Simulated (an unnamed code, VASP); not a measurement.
# Zn36H6C3O37 in VASP and in the unnamed code

```
CELL_PARAMETERS angstrom
9.75000 0.00000 0.00000
0.00000 10.41400 0.00000
0.00000 0.00000 22.06736
ATOMIC_POSITIONS crystal
Zn 0.16667 0.00000 0.11329
Zn 0.00000 0.25000 0.15580
Zn 0.99959 0.00152 0.24288
Zn 0.16615 0.25270 0.28166
Zn 0.16733 0.00030 0.37397
Zn 0.00037 0.27222 0.39775
Zn 0.16667 0.50000 0.11329
Zn 0.00000 0.75000 0.15580
Zn 0.99912 0.50371 0.24267
Zn 0.16952 0.75367 0.28421
Zn 0.16768 0.50458 0.37168
Zn 0.00113 0.77138 0.39714
Zn 0.50000 0.00000 0.11329
Zn 0.33333 0.25000 0.15580
Zn 0.33341 0.00202 0.24281
Zn 0.50041 0.25348 0.28206
Zn 0.49924 0.99990 0.37402
Zn 0.33326 0.26822 0.39667
Zn 0.50000 0.50000 0.11329
Zn 0.33333 0.75000 0.15580
Zn 0.33431 0.50257 0.24266
Zn 0.49802 0.75368 0.28340
Zn 0.49871 0.50580 0.37512
Zn 0.33481 0.76733 0.41252
Zn 0.83333 0.00000 0.11329
Zn 0.66667 0.25000 0.15580
Zn 0.66699 0.00199 0.24287
Zn 0.83323 0.25400 0.28230
Zn 0.83305 0.00285 0.37484
Zn 0.66567 0.27221 0.39807
Zn 0.83333 0.50000 0.11329
Zn 0.66667 0.75000 0.15580
Zn 0.66642 0.50293 0.24323
Zn 0.83303 0.75324 0.28231
Zn 0.83283 0.50306 0.37566
Zn 0.66445 0.77055 0.39825
O 0.16667 0.18850 0.11329
O 0.00000 0.43850 0.15580
O 0.99918 0.19148 0.24265
O 0.16642 0.44296 0.28414
O 0.16524 0.19172 0.36941
O 0.00244 0.44798 0.41429
O 0.16667 0.68850 0.11329
O 0.00000 0.93850 0.15580
O 0.00143 0.69292 0.24343
O 0.16650 0.94365 0.28445
O 0.17036 0.69432 0.37157
O 0.99993 0.94683 0.41364
O 0.50000 0.18850 0.11329
O 0.33333 0.43850 0.15580
O 0.33351 0.19192 0.24273
O 0.49997 0.44336 0.28564
O 0.50095 0.19138 0.36969
O 0.33130 0.44358 0.41334
O 0.50000 0.68850 0.11329
O 0.33333 0.93850 0.15580
O 0.33310 0.69146 0.24242
O 0.50022 0.94382 0.28433
O 0.49750 0.69462 0.36964
O 0.33301 0.94853 0.41309
O 0.83333 0.18850 0.11329
O 0.66667 0.43850 0.15580
O 0.66710 0.19189 0.24272
O 0.83343 0.44403 0.28579
O 0.83316 0.19369 0.37044
O 0.66529 0.44740 0.41502
O 0.83333 0.68850 0.11329
O 0.66667 0.93850 0.15580
O 0.66595 0.69220 0.24292
O 0.83326 0.94338 0.28520
O 0.83307 0.69266 0.37056
O 0.66667 0.94663 0.41356
O 0.38036 0.67317 0.49196
C 0.31534 0.58859 0.51920
C 0.16268 0.59214 0.52475
C 0.39264 0.48400 0.55092
H 0.12990 0.55859 0.56963
H 0.11553 0.52655 0.49110
H 0.12426 0.68963 0.51662
H 0.49370 0.47135 0.53010
H 0.40558 0.51181 0.59880
H 0.33450 0.39388 0.55016
```

Alike in both runs: task single point; functional PBE; dispersion D4; k mesh 1 × 1 × 1; occupations gaussian, width 0.03 eV; no spin polarisation.

|  | VASP | unnamed code |
| --- | --- | --- |
| version | VASP 6.6.1 | unnamed code |
| potentials or method | VASP PAW PBE potentials, release 64 (Zn, O, C, H) | scalar-relativistic, plane waves, PAW |
| plane-wave cutoff (eV) | 520 | 420 |
| valence electrons in the cell | 672 | 672 |

|  | VASP | unnamed code | unnamed code less VASP |
| --- | --- | --- | --- |
| rms of the force components (eV/Å) | 0.324 | 0.331 | +0.0067 |

The k mesh is coarse, so the values compare programs but aren't converged.

Cost of the runs:

- unnamed code: 1.9 s of wall time on 1 NVIDIA H100 GPU, with 4 threads of an AMD EPYC 7R13 (Zen 3).

Each time is that of a single run on a shared host, so it is rough. A run may also have computed things that aren't shown. The unnamed code was a development build. These times show the scale of the cost.
